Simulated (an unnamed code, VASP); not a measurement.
# One calculation of Sr, two programs

```
Sr
1.0
     4.27704    0.00000    0.00000
    -2.13852    3.70403    0.00000
     0.00000    0.00000   14.00091
Sr
4
Cartesian
  2.1385 3.7040 14.0009
  0.0000 0.0000 7.0005
  0.0000 2.4694 3.5002
  2.1385 1.2347 10.5007
```

Alike in both runs: task single point; functional revPBE; k mesh 10 × 10 × 3; occupations fermi-dirac, width 0.1 eV; no spin polarisation.

```csv
,VASP,unnamed code
version,VASP 6.6.1,unnamed code
potentials or method,"VASP PAW PBE potentials, release 64 (Sr_sv)","plane waves (420 eV) with PAW, scalar-relativistic"
plane-wave cutoff (eV),520,420
valence electrons in the cell,40,40
```

```tsv
	VASP	unnamed code	unnamed code less VASP
pressure (GPa)	0.5	0.5	-0.01
```

VASP's potentials were made for PBE, not for revPBE.

Cost of the runs:

|  | VASP | unnamed code |
| --- | --- | --- |
| wall time | not given | 4.4 s |
| run on | 1 core | 2 threads |
| processor | virtual AMD Turin | Arm Neoverse V1 |
| launch command | `mpirun -np 1 vasp_std > vasp.out` | not recorded |

Each time is that of a single run on a host shared with other jobs, which can slow it. A run may also have computed things that aren't shown. The unnamed code was a development build.
